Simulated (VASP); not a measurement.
The system is ScAlN2.

```
CELL_PARAMETERS angstrom
3.75081 0.00000 0.00000
0.00000 3.75081 0.00000
0.00000 0.00000 3.55624
ATOMIC_POSITIONS crystal
Sc 0.00000 0.00000 0.00000
Al 0.50000 0.50000 0.00000
N 0.00000 0.50000 0.50000
N 0.50000 0.00000 0.50000
```

The cell was generated, and may not be a known phase.

```yaml
Program: VASP 6.6.1
Task: relaxation of cell and atoms
Functional: PBE
Potentials_or_basis: VASP PAW PBE potentials, release 64 (Sc_sv, Al, N)
Cutoff: 600 eV
k_mesh: 4 × 4 × 4
Occupations: gaussian, width 0.15 eV
Spin: no spin polarisation
```

At the start: pressure -15.5 GPa; volume 12.51 Å³/atom.

Task: Where does the relaxation end?

Result: Over 6 steps the energy falls by 855.5 meV/atom and the volume is 10.02 Å³/atom (-19.9 %); space group P4/mmm (No. 123, to 0.1 Å) before and after.

The path:
```csv
step,energy change (eV),largest force (eV/Å),pressure (GPa),volume (Å³)
1,0.0000,0.0000,-15.47,50.03
2,-3.3684,0.0000,-1.68,40.43
3,-3.4000,0.0000,-4.31,41.06
4,-3.3997,0.0000,-5.23,41.30
5,-3.4147,0.0000,3.20,39.38
6,-3.4221,0.0000,-0.05,40.06
```

Final structure:
```xyz
4
Lattice="3.8290 0.0000 0.0000 0.0000 3.8290 0.0000 0.0000 0.0000 2.7324" Properties=species:S:1:pos:R:3 pbc="T T T"
Sc    0.0000    3.8290    0.0000
Al    1.9145    1.9145    2.7324
N     0.0000    1.9145    1.3662
N     1.9145    3.8290    1.3662
```

Caveat: the k points lie up to 0.57 Å⁻¹ apart in the final cell, too coarse for converged energies and pressures of a metal; the volume moved by over 15 % at a fixed basis, so the end points are rough.

The PBE cell relaxation behind this (4 atoms in its input) needed 88 s (wall time) on one MPI rank of Intel Xeon 8481C. The command was `mpirun -np 1 vasp_std > vasp.out`. The host was shared, so the time is rough.
